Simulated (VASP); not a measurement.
NaF:

```xyz
8
Lattice="3.3231 0.0000 0.0000 -1.6615 2.8779 0.0000 0.0000 0.0000 10.8531" Properties=species:S:1:pos:R:3 pbc="T T T"
Na    0.0000    0.0000    0.0000
Na    0.0000    1.9186    2.7133
Na    0.0000    0.0000    5.4266
Na    1.6615    0.9593    8.1398
F     1.6615    0.9593    1.3566
F     1.6615    0.9593    4.0699
F     0.0000    1.9186    6.7832
F     0.0000    1.9186    9.4965
```

- Program: VASP 6.6.1
- Task: relaxation of cell and atoms
- Functional: PBE
- Potentials or basis: VASP PAW PBE potentials, release 64 (Na_pv, F)
- Cutoff: 600 eV
- k mesh: 9 × 9 × 3
- Occupations: gaussian, width 0.02 eV
- Spin: no spin polarisation

At the start: pressure 0.4 GPa; volume 12.97 Å³/atom.

**Question.** Where does the relaxation end?

**Answer.** Over 8 steps the energy falls by 7.1 meV/atom and the volume is 13.02 Å³/atom (+0.3 %); space group P6_3/mmc (No. 194, to 0.1 Å) before and after.

Step by step:
| step | energy change (eV) | largest force (eV/Å) | pressure (GPa) | volume (Å³) |
| --- | --- | --- | --- | --- |
| 1 | 0.0000 | 0.3032 | 0.38 | 103.79 |
| 2 | -0.0352 | 0.1616 | 0.10 | 104.24 |
| 3 | -0.0552 | 0.0432 | -0.28 | 104.93 |
| 4 | -0.0552 | 0.0373 | -0.27 | 104.90 |
| 5 | -0.0564 | 0.0285 | -0.09 | 104.48 |
| 6 | -0.0569 | 0.0207 | 0.05 | 104.12 |
| 7 | -0.0569 | 0.0179 | 0.10 | 104.01 |
| 8 | -0.0571 | 0.0074 | 0.02 | 104.14 |

Final structure:
```cif
data_structure
_symmetry_space_group_name_H-M 'P 1'
_symmetry_Int_Tables_number 1
_cell_length_a 3.2769
_cell_length_b 3.2769
_cell_length_c 11.1984
_cell_angle_alpha 90.000
_cell_angle_beta 90.000
_cell_angle_gamma 120.000
_cell_volume 104.14
loop_
_atom_site_label
_atom_site_type_symbol
_atom_site_fract_x
_atom_site_fract_y
_atom_site_fract_z
_atom_site_occupancy
Na1 Na 0.00000 0.00000 0.00000 1
Na2 Na 0.33333 0.66667 0.25000 1
Na3 Na 0.00000 0.00000 0.50000 1
Na4 Na 0.66667 0.33333 0.75000 1
F1 F 0.66667 0.33333 0.12212 1
F2 F 0.66667 0.33333 0.37788 1
F3 F 0.33333 0.66667 0.62212 1
F4 F 0.33333 0.66667 0.87788 1
```

The PBE cell relaxation behind this (8 atoms in its input) needed 3.3 min (wall time) on one MPI rank of Intel Xeon 6975P-C (Granite Rapids). Launch command: `mpirun -np 1 vasp_std > vasp.out`. The host was shared, so the time is rough.
